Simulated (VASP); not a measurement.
NdPbI4, 6 atoms in the cell. Symmetry: P4/mmm, No. 123, tetragonal system. The conventional cell has a = 5.168 Å, b = 5.168 Å, c = 7.481 Å, α = 90.00°, β = 90.00°, γ = 90.00°. Within 4.1 Å of Nd (site symmetry 4/mmm) lie 8 I at 3.11 Å. Within 4.3 Å of Pb (site symmetry 4/mmm) lie 8 I at 3.27 Å. I (site symmetry 2mm) has 2 Nd at 3.11 Å and 2 Pb at 3.27 Å and 6 I at 3.46 to 4.02 Å within 4.1 Å. The cell was generated, and may not be a known phase.

- Program: VASP 6.6.1
- Task: single point
- Functional: PBE
- Potentials or basis: VASP PAW PBE potentials, release 64 (Nd_3, Pb_d, I), 4f in core
- Cutoff: 500 eV
- k mesh: 4 × 4 × 2
- Occupations: gaussian, width 0.1 eV
- Spin: no spin polarisation
- Dipole correction: no
- Further INCAR settings: ALGO = Normal; EDIFF = 1e-06; NBANDS = 36

Potentials or basis: VASP PAW PBE potentials, release 64 (Nd_3, Pb_d, I), 4f in core.

Run with:

```sh
$ cat potpaw_PBE.64/Nd_3/POTCAR potpaw_PBE.64/Pb_d/POTCAR potpaw_PBE.64/I/POTCAR > POTCAR
$ mpirun -np 1 vasp_std > vasp.out
```

Hardware: 1 thread of Intel(R) Xeon(R) 6975P-C (Granite Rapids) (shared host).

Task: Estimate the wall time of this run.

Result: It took 63 s on 1 thread of Intel(R) Xeon(R) 6975P-C (Granite Rapids), on a shared host, peak memory 0.33 GiB. Counts: scf iterations 15, k points 12.
